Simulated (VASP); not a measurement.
# Li3Lu (P6_3/mmc) in VASP: single point with PBE

Aim: the single point of Li3Lu with PBE.

All numbers are computed with VASP 6.6.1; they aren't measurements. Logs are shortened: lines on timing, memory, paths and dates and some standing lists are left out, and cuts for length are marked.

## (1) The cell of the first run

It takes space group P6_3/mmc (No. 194, hexagonal). Conventional cell: a = 6.416 Å, b = 6.416 Å, c = 5.004 Å, α = 90.00°, β = 90.00°, γ = 120.00°. Within 4.2 Å of Lu (site symmetry -6m2) lie 12 Li at 3.21 Å. Within 3.9 Å of Li (site symmetry mm2) lie 8 Li at 2.95 to 3.47 Å and 4 Lu at 3.21 Å.

## (2) Single point, PBE

INCAR reads:

```
SYSTEM = Li3Lu
PREC = Accurate
ENCUT = 1000
EDIFF = 1E-6
ISMEAR = -1
SIGMA = 0.05
LREAL = .FALSE.
LASPH = .TRUE.
NELM = 300
ALGO = All
ISIF = 2
LWAVE = .FALSE.
LCHARG = .TRUE.
GGA = PE
LVHAR = .TRUE.
NBANDS = 44
GGA_COMPAT = .FALSE.
ISEARCH = 1
KPAR = 4
```

KPOINTS reads:

```
regular mesh
0
G
  5 5 6
  0 0 0
```

POSCAR reads:

```
Li3Lu
1.0
    6.4161796210      0.0000000000      0.0000000000
   -3.2080898105      5.5565745470      0.0000000000
    0.0000000000      0.0000000000      5.0035800000
Lu Li
2 6
Direct
    0.6666666667      0.3333333333      0.2500000000
    0.3333333333      0.6666666667      0.7500000000
    0.3059979900      0.1529989950      0.7500000000
    0.8470010050      0.1529989950      0.7500000000
    0.8470010050      0.6940020100      0.7500000000
    0.6940020100      0.8470010050      0.2500000000
    0.1529989950      0.8470010050      0.2500000000
    0.1529989950      0.3059979900      0.2500000000
```

Potentials or basis: VASP PAW PBE potentials, release 64 (Lu, Li_sv).

On the command line:

```bash
$ cat potpaw_PBE.64/Lu/POTCAR potpaw_PBE.64/Li_sv/POTCAR > POTCAR
$ mpirun -np 4 vasp_std > vasp.out
```

OUTCAR:

```text
SYSTEM = Li3Lu
   PREC = Accurate
   ENCUT = 1000
   EDIFF = 1E-6
   ISMEAR = -1
   LREAL = .FALSE.
   LASPH = .TRUE.
   NELM = 300
   ISIF = 2
   GGA = PE

 ion  position               nearest neighbor table
   1  0.667  0.333  0.250-   4 3.21   4 3.21   5 3.21   5 3.21   3 3.21   3 3.21
   2  0.333  0.667  0.750-   7 3.21   7 3.21   8 3.21   8 3.21   6 3.21   6 3.21
   3  0.306  0.153  0.750-   1 3.21   1 3.21
   4  0.847  0.153  0.750-   1 3.21   1 3.21
   5  0.847  0.694  0.750-   1 3.21   1 3.21
   6  0.694  0.847  0.250-   2 3.21   2 3.21
   7  0.153  0.847  0.250-   2 3.21   2 3.21
   8  0.153  0.306  0.250-   2 3.21   2 3.21

  LATTYP: Found a hexagonal cell.
 ALAT       =     6.4161796210
 C/A-ratio  =     0.7798378935

  Lattice vectors:

 A1 = (   6.4161796210,   0.0000000000,   0.0000000000)
 A2 = (  -3.2080898105,   5.5565745470,   0.0000000000)
 A3 = (   0.0000000000,   0.0000000000,   5.0035800000)

Analysis of symmetry for initial positions (statically):
=====================================================================
 Subroutine PRICEL returns:
 Original cell was already a primitive cell.

 Routine SETGRP: Setting up the symmetry group for a
 hexagonal supercell.

 Subroutine GETGRP returns: Found 24 space group operations
 (whereof 12 operations were pure point group operations)
 out of a pool of 24 trial point group operations.

The static configuration has the point symmetry D_3d.
 The point group associated with its full space group is D_6h.

Analysis of symmetry for dynamics (positions and initial velocities):
=====================================================================
 Subroutine PRICEL returns:
 Original cell was already a primitive cell.

 Routine SETGRP: Setting up the symmetry group for a
 hexagonal supercell.

 Subroutine GETGRP returns: Found 24 space group operations
 (whereof 12 operations were pure point group operations)
 out of a pool of 24 trial point group operations.

The dynamic configuration has the point symmetry D_3d.
 The point group associated with its full space group is D_6h.

 Subroutine INISYM returns: Found 24 space group operations
 (whereof 12 operations are pure point group operations),
 and found     1 'primitive' translations

----------------------------------------------------------------------------------------

                                     Primitive cell

  volume of cell :     178.3875

  direct lattice vectors                    reciprocal lattice vectors
     6.416179621  0.000000000  0.000000000     0.155855986  0.089983495  0.000000000
    -3.208089811  5.556574547  0.000000000     0.000000000  0.179966991  0.000000000
     0.000000000  0.000000000  5.003580000     0.000000000  0.000000000  0.199856902

  length of vectors
     6.416179621  6.416179621  5.003580000     0.179966991  0.179966991  0.199856902

  position of ions in fractional coordinates (direct lattice)
     0.666666667  0.333333333  0.250000000
     0.333333333  0.666666667  0.750000000
     0.305997990  0.152998995  0.750000000
     0.847001005  0.152998995  0.750000000
     0.847001005  0.694002010  0.750000000
     0.694002010  0.847001005  0.250000000
     0.152998995  0.847001005  0.250000000
     0.152998995  0.305997990  0.250000000

  ion indices of the primitive-cell ions
   primitive index   ion index
                 1           1
                 2           2
                 3           3
                 4           4
                 5           5
                 6           6
                 7           7
                 8           8

----------------------------------------------------------------------------------------

 KPOINTS: regular mesh

Automatic generation of k-mesh.
 Grid dimensions read from file:
 generate k-points for:    5    5    6

 Generating k-lattice:

  Cartesian coordinates                     Fractional coordinates (reciprocal lattice)
     0.031171197  0.017996699  0.000000000     0.200000000  0.000000000  0.000000000
     0.000000000  0.035993398  0.000000000     0.000000000  0.200000000  0.000000000
     0.000000000  0.000000000  0.033309484     0.000000000  0.000000000  0.166666667

  Length of vectors
     0.035993398  0.035993398  0.033309484

  Shift w.r.t. Gamma in fractional coordinates (k-lattice)
     0.000000000  0.000000000  0.000000000

 Subroutine IBZKPT returns following result:
 ===========================================

 Found     20 irreducible k-points:

 Following reciprocal coordinates:
            Coordinates               Weight
  0.000000  0.000000  0.000000      1.000000
  0.200000 -0.000000  0.000000      6.000000
  0.400000 -0.000000  0.000000      6.000000
  0.200000  0.200000  0.000000      6.000000
  0.400000  0.200000  0.000000      6.000000
  0.000000  0.000000  0.166667      2.000000
[... 12 lines left out ...]
  0.200000  0.200000  0.500000      6.000000
  0.400000  0.200000  0.500000      6.000000
   k-points           NKPTS =     20   k-points in BZ     NKDIM =     20   number of bands    NBANDS=     44
   number of dos      NEDOS =    301   number of ions     NIONS =      8
   total plane-waves  NPLWV = 264600
   dimension x,y,z NGX =    70 NGY =   70 NGZ =   54
   dimension x,y,z NGXF=   140 NGYF=  140 NGZF=  108
   ions per type =               2   6
   NGX,Y,Z   is equivalent  to a cutoff of  18.14, 18.14, 17.94 a.u.
   NGXF,Y,Z  is equivalent  to a cutoff of  36.27, 36.27, 35.88 a.u.
 SYSTEM =  Li3Lu
   PREC   = accura    normal or accurate (medium, high low for compatibility)
   ISTART =      0    job   : 0-new  1-cont  2-samecut
   ICHARG =      2    charge: 1-file 2-atom 10-const
   ISPIN  =      1    spin polarized calculation?
   LNONCOLLINEAR =      F non collinear calculations
   LSORBIT =      F    spin-orbit coupling
   LASPH  =      T    aspherical Exc in radial PAW
   ENCUT  = 1000.0 eV  73.50 Ry    8.57 a.u.  16.54 16.54 12.90*2*pi/ulx,y,z
   NELM   =    300;   NELMIN=  2; NELMDL= -5     # of ELM steps
   EDIFF  = 0.1E-05   stopping-criterion for ELM
   LREAL  =      F    real-space projection
   EDIFFG = 0.1E-04   stopping-criterion for IOM
   NSW    =      0    number of steps for IOM
   IBRION =     -1    ionic relax: 0-MD 1-quasi-New 2-CG
   NFREE  =      0    steps in history (QN), initial steepest desc. (CG)
   ISIF   =      2    stress and relaxation
   ISYM   =      2    0-nonsym 1-usesym 2-fastsym
   POTIM  = 0.5000    time-step for ionic-motion
   TEBEG  =    0.0;   TEEND  =   0.0 temperature during run
   PSTRESS=    0.0 pullay stress
   NELECT =      68.0000    total number of electrons
   NUPDOWN=      -1.0000    fix difference up-down
   EMIN   =  10.00;   EMAX   =-10.00  energy-range for DOS
   EFERMI =   0.00;   METHOD = LEGACY
   ISMEAR =    -1;   SIGMA  =   0.05  broadening in eV -4-tet -1-fermi 0-gaus
   EFERMI_NEDOS =   21; number of points for ismear=-14 and -15
   IALGO  =     58    algorithm
   IMIX   =      4    mixing-type and parameters
     AMIX     =   0.40;   BMIX     =  1.00
     AMIX_MAG =   1.60;   BMIX_MAG =  1.00
  volume/ion in A,a.u.               =      22.30       150.48
  Fermi-wavevector in a.u.,A,eV,Ry     =   1.187015  2.243134 19.170680  1.409005
  Thomas-Fermi vector in A             =   2.323176
   LORBIT       =      0    0 simple, 1 ext, 2 COOP (PROOUT), +10 PAW based schemes
   GGA     = PE    functional components
   LHFCALC =     F    Hartree Fock is set to
   AEXX    =    0.0000 exact exchange contribution
   IVDW    =     0    specifies the selected vdW correction
   LEPSILON=     F    determine dielectric tensor
   LRPA    =     F    only Hartree local field effects (RPA)
 non-spin polarized calculation
  energy-cutoff  :     1000.00
  volume of cell :      178.39
 maximum number of plane-waves:     12870
 NGX is ok and might be reduce to    70

 number of electron      68.0000009 magnetization

 Free energy of the ion-electron system (eV)
  ---------------------------------------------------
  ext. energy  EPLUGINS =         0.00000000
  ---------------------------------------------------
  free energy    TOTEN  =       -18.81298186 eV

  energy without entropy =      -18.73959721  energy(sigma->0) =      -18.77628954

 E-fermi :   1.1813     XC(G=0):  -8.3320

 val. band max:        1.1769362334   @ k =   0.2000  -0.0000   0.3333
 cond. band min:       1.1940618476   @ k =   0.2000   0.2000   0.3333
 fundamental gap:      0.0171256142
 Fermi energy:         1.1813323263

 k-point     1 :       0.0000    0.0000    0.0000
  band No.  band energies     occupation
      1     -56.1012      2.00000
      2     -56.1007      2.00000
      3     -44.7861      2.00000
      4     -44.7742      2.00000
      5     -44.7742      2.00000
      6     -44.7717      2.00000
[... 36 lines left out ...]
     43       3.3864      0.00000
     44       3.8266      0.00000

 k-point     2 :       0.2000   -0.0000    0.0000
  band No.  band energies     occupation
      1     -56.1011      2.00000
      2     -56.1007      2.00000
      3     -44.7858      2.00000
      4     -44.7745      2.00000
      5     -44.7742      2.00000
      6     -44.7714      2.00000
[... 36 lines left out ...]
     43       3.4986      0.00000
     44       3.5428      0.00000

 k-point     3 :       0.4000   -0.0000    0.0000
  band No.  band energies     occupation
      1     -56.1011      2.00000
      2     -56.1008      2.00000
      3     -44.7853      2.00000
      4     -44.7751      2.00000
      5     -44.7742      2.00000
      6     -44.7709      2.00000
[... 788 lines left out ...]
     43       4.0435      0.00000
     44       4.0755      0.00000

 k-point    20 :       0.4000    0.2000    0.5000
  band No.  band energies     occupation
      1     -56.1009      2.00000
      2     -56.1009      2.00000
      3     -44.7779      2.00000
      4     -44.7779      2.00000
      5     -44.7717      2.00000
      6     -44.7717      2.00000
[... 36 lines left out ...]
     43       4.0968      0.00000
     44       4.0974      0.00000

------------------------ aborting loop because EDIFF is reached ----------------------------------------

  FORCE on cell =-STRESS in cart. coord.  units (eV):
  Direction    XX          YY          ZZ          XY          YZ          ZX
  --------------------------------------------------------------------------------------
  -------------------------------------------------------------------------------------
  Total        0.0899699      0.0899699      0.0235426      0.0000000      0.0000000      0.0000000
  in kB        0.8080591      0.8080591      0.2114465      0.0000000      0.0000000      0.0000000
  external PRESSURE =       0.6091883 kB  Pullay stress =       0.0000000 kB

 VOLUME and BASIS-vectors are now :
 -----------------------------------------------------------------------------
  energy-cutoff  :     1000.00
  volume of cell :      178.39
      direct lattice vectors                 reciprocal lattice vectors
     6.416179621  0.000000000  0.000000000     0.155855986  0.089983495  0.000000000
    -3.208089811  5.556574547  0.000000000     0.000000000  0.179966991  0.000000000
     0.000000000  0.000000000  5.003580000     0.000000000  0.000000000  0.199856902

 POSITION                                       TOTAL-FORCE (eV/Angst)
 -----------------------------------------------------------------------------------
      3.20809      1.85219      1.25090        -0.000000      0.000000     -0.000000
     -0.00000      3.70438      3.75269        -0.000000     -0.000000     -0.000000
      1.47250      0.85015      3.75269         0.041418      0.023913      0.000000
      4.94368      0.85015      3.75269        -0.041418      0.023913      0.000000
      3.20809      3.85627      3.75269        -0.000000     -0.047825      0.000000
      1.73559      4.70642      1.25090        -0.041418     -0.023913     -0.000000
     -1.73559      4.70642      1.25090         0.041418     -0.023913     -0.000000
     -0.00000      1.70030      1.25090        -0.000000      0.047825     -0.000000
 -----------------------------------------------------------------------------------
    total drift:                               -0.000000      0.000000     -0.000000

  FREE ENERGIE OF THE ION-ELECTRON SYSTEM (eV)
  ---------------------------------------------------
  free  energy   TOTEN  =       -18.8129818605 eV

  energy  without entropy=      -18.7395980244  energy(sigma->0) =      -18.77628994
```

Run time: 8.8 min. Hardware: 4 MPI ranks of Intel Xeon Platinum 8259CL at 2.50GHz (Skylake/Cascade Lake), shared host; peak memory 1.1 GiB.

Results:

```
Free energy            : -18.8130 eV
Pressure               : 0.1 GPa
Largest force          : 0.048 eV/Å
Band gap on the k mesh : zero (bands 34 and 35 overlap by 0.57 eV)
```

Forces in eV/Å, atoms in the order of the input:
```
Lu   0.000  0.000  0.000
Lu   0.000  0.000  0.000
Li   0.041  0.024  0.000
Li  -0.041  0.024  0.000
Li   0.000 -0.048  0.000
Li  -0.041 -0.024  0.000
Li   0.041 -0.024  0.000
Li   0.000  0.048  0.000
```

Caveat: spin-orbit coupling is left out, which moves the levels of the heavy elements.
